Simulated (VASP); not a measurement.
# WBrF4 (F-43m) in VASP: single point with PBE

Aim: the single point of WBrF4 with PBE.

Everything below comes from runs of VASP 6.6.1. Logs are shortened: lines on timing, memory, paths and dates and some standing lists are left out, and cuts for length are marked.

### 1 The cell of the first run

The structure is cubic, space group F-43m (No. 216). The conventional cell has a = 8.565 Å, b = 8.565 Å, c = 8.565 Å, α = 90.00°, β = 90.00°, γ = 90.00°. Within 4.6 Å of W (site symmetry -43m) lie 12 F at 3.52 Å and 6 Br at 4.28 Å. Br (site symmetry -43m) has 4 F at 2.04 Å within 2.7 Å. F (site symmetry 3m) has 1 Br at 2.04 Å and 3 F at 2.73 Å within 2.8 Å.

The cell was generated, and may not be a known phase.

### 2 Single point, PBE, collinear spin

Input file INCAR:

```
SYSTEM = WBrF4
ALGO = Normal ; EDIFF = 1E-6
ENCUT = 520 ; GGA = PE
ISIF = 2 ; ISMEAR = 0
ISPIN = 2 ; LASPH = .TRUE.
LCHARG = .FALSE. ; LMAXMIX = 4
LORBIT = 11 ; LREAL = .FALSE.
LWAVE = .FALSE. ; MAGMOM = 4.58 -0.53 -0.16 -0.16 -0.16 -0.16
NBANDS = 38 ; NELM = 150
PREC = Accurate ; SIGMA = 0.1
```

Input file KPOINTS:

```
k-points
0
G
  8 8 8
  0 0 0
```

Input file POSCAR:

```
WBrF4
1.0
    0.0000000000      4.2825576038      4.2825576038
    4.2825576038      0.0000000000      4.2825576038
    4.2825576038      4.2825576038      0.0000000000
W Br F
1 1 4
Direct
    0.5000000000      0.5000000000      0.5000000000
    0.0000000000      0.0000000000      0.0000000000
    0.8625208646      0.8625208646      0.4124374061
    0.8625208646      0.4124374061      0.8625208646
    0.4124374061      0.8625208646      0.8625208646
    0.8625208646      0.8625208646      0.8625208646
```

Potentials or basis: VASP PAW PBE potentials, release 64 (W_sv, Br, F).

On the command line:

```
cat potpaw_PBE.64/W_sv/POTCAR potpaw_PBE.64/Br/POTCAR potpaw_PBE.64/F/POTCAR > POTCAR
mpirun -np 1 vasp_std > vasp.out
```

OUTCAR:

```text
SYSTEM = WBrF4
   EDIFF = 1E-6
   ENCUT = 520
   GGA = PE
   ISIF = 2
   ISMEAR = 0
   ISPIN = 2
   LASPH = .TRUE.
   LORBIT = 11
   LREAL = .FALSE.
   NELM = 150
   PREC = Accurate

 ion  position               nearest neighbor table
   1  0.500  0.500  0.500-
   2  0.000  0.000  0.000-   3 2.04   4 2.04   5 2.04   6 2.04
   3  0.863  0.863  0.412-   2 2.04
   4  0.863  0.412  0.863-   2 2.04
   5  0.412  0.863  0.863-   2 2.04
   6  0.863  0.863  0.863-   2 2.04

  LATTYP: Found a face centered cubic cell.
 ALAT       =     8.5651152076

  Lattice vectors:

 A1 = (   0.0000000000,   4.2825576038,   4.2825576038)
 A2 = (   4.2825576038,   0.0000000000,   4.2825576038)
 A3 = (   4.2825576038,   4.2825576038,   0.0000000000)

Analysis of symmetry for initial positions (statically):
=====================================================================
 Subroutine PRICEL returns:
 Original cell was already a primitive cell.

 Routine SETGRP: Setting up the symmetry group for a
 face centered cubic supercell.

 Subroutine GETGRP returns: Found 24 space group operations
 (whereof 24 operations were pure point group operations)
 out of a pool of 48 trial point group operations.

The static configuration has the point symmetry T_d .

Analysis of symmetry for dynamics (positions and initial velocities):
=====================================================================
 Subroutine PRICEL returns:
 Original cell was already a primitive cell.

 Routine SETGRP: Setting up the symmetry group for a
 face centered cubic supercell.

 Subroutine GETGRP returns: Found 24 space group operations
 (whereof 24 operations were pure point group operations)
 out of a pool of 48 trial point group operations.

The dynamic configuration has the point symmetry T_d .

Analysis of structural, dynamic, and magnetic symmetry:
=====================================================================
 Subroutine PRICEL returns:
 Original cell was already a primitive cell.

 Routine SETGRP: Setting up the symmetry group for a
 face centered cubic supercell.

 Subroutine GETGRP returns: Found 24 space group operations
 (whereof 24 operations were pure point group operations)
 out of a pool of 48 trial point group operations.

The overall configuration has the point symmetry T_d .

 Subroutine INISYM returns: Found 24 space group operations
 (whereof 24 operations are pure point group operations),
 and found     1 'primitive' translations

----------------------------------------------------------------------------------------

                                     Primitive cell

  volume of cell :     157.0868

  direct lattice vectors                    reciprocal lattice vectors
     0.000000000  4.282557604  4.282557604    -0.116752662  0.116752662  0.116752662
     4.282557604  0.000000000  4.282557604     0.116752662 -0.116752662  0.116752662
     4.282557604  4.282557604  0.000000000     0.116752662  0.116752662 -0.116752662

  length of vectors
     6.056451045  6.056451045  6.056451045     0.202221542  0.202221542  0.202221542

  position of ions in fractional coordinates (direct lattice)
     0.500000000  0.500000000  0.500000000
     0.000000000  0.000000000  0.000000000
     0.862520865  0.862520865  0.412437406
     0.862520865  0.412437406  0.862520865
     0.412437406  0.862520865  0.862520865
     0.862520865  0.862520865  0.862520865

  ion indices of the primitive-cell ions
   primitive index   ion index
                 1           1
                 2           2
                 3           3
                 4           4
                 5           5
                 6           6

----------------------------------------------------------------------------------------

 KPOINTS: k-points

Automatic generation of k-mesh.
 Grid dimensions read from file:
 generate k-points for:    8    8    8

 Generating k-lattice:

  Cartesian coordinates                     Fractional coordinates (reciprocal lattice)
[... 22 lines left out ...]
  0.125000  0.125000  0.000000      6.000000
[... 16 lines left out ...]
  0.500000  0.250000  0.125000     48.000000
 -0.375000  0.250000  0.125000     24.000000
 [... further k-points ...]
   k-points           NKPTS =     29   k-points in BZ     NKDIM =     29   number of bands    NBANDS=     38
   number of dos      NEDOS =    301   number of ions     NIONS =      6
   total plane-waves  NPLWV = 110592
   dimension x,y,z NGX =    48 NGY =   48 NGZ =   48
   dimension x,y,z NGXF=    96 NGYF=   96 NGZF=   96
   ions per type =               1   1   4
   NGX,Y,Z   is equivalent  to a cutoff of  13.18, 13.18, 13.18 a.u.
   NGXF,Y,Z  is equivalent  to a cutoff of  26.35, 26.35, 26.35 a.u.
 SYSTEM =  WBrF4
   PREC   = accura    normal or accurate (medium, high low for compatibility)
   ISTART =      0    job   : 0-new  1-cont  2-samecut
   ICHARG =      2    charge: 1-file 2-atom 10-const
   ISPIN  =      2    spin polarized calculation?
   LNONCOLLINEAR =      F non collinear calculations
   LSORBIT =      F    spin-orbit coupling
   LASPH  =      T    aspherical Exc in radial PAW
   ENCUT  =  520.0 eV  38.22 Ry    6.18 a.u.  11.26 11.26 11.26*2*pi/ulx,y,z
   NELM   =    150;   NELMIN=  2; NELMDL= -5     # of ELM steps
   EDIFF  = 0.1E-05   stopping-criterion for ELM
   LREAL  =      F    real-space projection
   EDIFFG = 0.1E-04   stopping-criterion for IOM
   NSW    =      0    number of steps for IOM
   IBRION =     -1    ionic relax: 0-MD 1-quasi-New 2-CG
   NFREE  =      0    steps in history (QN), initial steepest desc. (CG)
   ISIF   =      2    stress and relaxation
   ISYM   =      2    0-nonsym 1-usesym 2-fastsym
   POTIM  = 0.5000    time-step for ionic-motion
   TEBEG  =    0.0;   TEEND  =   0.0 temperature during run
   PSTRESS=    0.0 pullay stress
   NELECT =      49.0000    total number of electrons
   NUPDOWN=      -1.0000    fix difference up-down
   EMIN   =  10.00;   EMAX   =-10.00  energy-range for DOS
   EFERMI =   0.00;   METHOD = LEGACY
   ISMEAR =     0;   SIGMA  =   0.10  broadening in eV -4-tet -1-fermi 0-gaus
   EFERMI_NEDOS =   21; number of points for ismear=-14 and -15
   IALGO  =     38    algorithm
   IMIX   =      4    mixing-type and parameters
     AMIX     =   0.40;   BMIX     =  1.00
     AMIX_MAG =   1.60;   BMIX_MAG =  1.00
  volume/ion in A,a.u.               =      26.18       176.68
  Fermi-wavevector in a.u.,A,eV,Ry     =   1.110266  2.098098 16.771769  1.232690
  Thomas-Fermi vector in A             =   2.246815
   LORBIT       =     11    0 simple, 1 ext, 2 COOP (PROOUT), +10 PAW based schemes
   GGA     = PE    functional components
   LHFCALC =     F    Hartree Fock is set to
   AEXX    =    0.0000 exact exchange contribution
   IVDW    =     0    specifies the selected vdW correction
   LEPSILON=     F    determine dielectric tensor
   LRPA    =     F    only Hartree local field effects (RPA)
 spin polarized calculation
 Gauss-broadening in eV      SIGMA  =   0.10
  energy-cutoff  :      520.00
  volume of cell :      157.09
 maximum number of plane-waves:      4279
 NGX is ok and might be reduce to    48

 number of electron      48.9999996 magnetization       5.6084158

 Free energy of the ion-electron system (eV)
  ---------------------------------------------------
  ext. energy  EPLUGINS =         0.00000000
  ---------------------------------------------------
  free energy    TOTEN  =       -16.66468858 eV

  energy without entropy =      -16.59208868  energy(sigma->0) =      -16.62838863

 E-fermi :  -0.8596     XC(G=0):  -7.1444

 val. band max:       -0.8675452422   @ k =   0.5000   0.1250   0.0000
 cond. band min:      -0.8586892838   @ k =  -0.3750   0.1250   0.0000
 fundamental gap:      0.0088559583
 Fermi energy:        -0.8595917016

 spin component 1

 k-point     1 :       0.0000    0.0000    0.0000
  band No.  band energies     occupation
      1     -74.9484      1.00000
      2     -39.4059      1.00000
      3     -39.4059      1.00000
      4     -39.4059      1.00000
      5     -24.0235      1.00000
      6     -23.3117      1.00000
[... 925 lines left out ...]
     35       8.9671      0.00000
     36       9.1934      0.00000

 [... further k-points ...]

 spin component 2

 k-point     1 :       0.0000    0.0000    0.0000
  band No.  band energies     occupation
      1     -73.3054      1.00000
      2     -37.1676      1.00000
      3     -37.1676      1.00000
      4     -37.1676      1.00000
      5     -23.8857      1.00000
      6     -23.1740      1.00000
[... 925 lines left out ...]
     35       9.2531      0.00000
     36       9.4355      0.00000

 [... further k-points ...]

 [bands above 36 left out]

------------------------ aborting loop because EDIFF is reached ----------------------------------------

  FORCE on cell =-STRESS in cart. coord.  units (eV):
  Direction    XX          YY          ZZ          XY          YZ          ZX
  --------------------------------------------------------------------------------------
  -------------------------------------------------------------------------------------
  Total       -0.4283421     -0.4283421     -0.4283421     -0.0000000     -0.0000000      0.0000000
  in kB       -4.3687954     -4.3687954     -4.3687954     -0.0000000     -0.0000000      0.0000000
  external PRESSURE =      -4.3687954 kB  Pullay stress =       0.0000000 kB

 VOLUME and BASIS-vectors are now :
 -----------------------------------------------------------------------------
  energy-cutoff  :      520.00
  volume of cell :      157.09
      direct lattice vectors                 reciprocal lattice vectors
     0.000000000  4.282557604  4.282557604    -0.116752662  0.116752662  0.116752662
     4.282557604  0.000000000  4.282557604     0.116752662 -0.116752662  0.116752662
     4.282557604  4.282557604  0.000000000     0.116752662  0.116752662 -0.116752662

 POSITION                                       TOTAL-FORCE (eV/Angst)
 -----------------------------------------------------------------------------------
      4.28256      4.28256      4.28256        -0.000000      0.000000      0.000000
      0.00000      0.00000      0.00000        -0.000000      0.000000      0.000000
      5.46008      5.46008      7.38759         0.015083      0.015083     -0.015083
      5.46008      7.38759      5.46008         0.015083     -0.015083      0.015083
      7.38759      5.46008      5.46008        -0.015083      0.015083      0.015083
      7.38759      7.38759      7.38759        -0.015083     -0.015083     -0.015083
 -----------------------------------------------------------------------------------
    total drift:                               -0.000001     -0.000001     -0.000001

  FREE ENERGIE OF THE ION-ELECTRON SYSTEM (eV)
  ---------------------------------------------------
  free  energy   TOTEN  =       -16.6646885842 eV

  energy  without entropy=      -16.5920886782  energy(sigma->0) =      -16.62838863

 total charge

# of ion       s       p       d       tot
------------------------------------------
    1        2.384   5.939   3.271  11.593
    2        1.719   2.589   0.142   4.450
    3        1.761   4.192   0.000   5.953
    4        1.761   4.192   0.000   5.953
    5        1.761   4.192   0.000   5.953
    6        1.761   4.192   0.000   5.953
--------------------------------------------------
tot         11.148  25.296   3.413  39.857

 magnetization (x)

# of ion       s       p       d       tot
------------------------------------------
    1        0.376   0.007   3.252   3.635
    2        0.007   0.151   0.006   0.164
    3        0.003   0.067   0.000   0.070
    4        0.003   0.067   0.000   0.070
    5        0.003   0.067   0.000   0.070
    6        0.003   0.067   0.000   0.070
--------------------------------------------------
tot          0.393   0.427   3.258   4.078
```

It took 26 min on 1 thread of Intel Xeon 8481C, shared host; peak memory 0.59 GiB.

What came out:

* Free energy: -16.6647 eV
* Pressure: -0.4 GPa
* Largest force: 0.026 eV/Å
* Net moment: 5.61 μB per cell
* Site moments: W +3.63; Br +0.16; F +0.07 μB
* Valence electrons inside the program's atomic spheres: W 11.59; Br 4.45; F 5.95

Forces on the atoms (eV/Å):
```
W    0.000  0.000  0.000
Br   0.000  0.000  0.000
F    0.015  0.015 -0.015
F    0.015 -0.015  0.015
F   -0.015  0.015  0.015
F   -0.015 -0.015 -0.015
```

Caveat: spin-orbit coupling is left out, which moves the levels of the heavy elements.
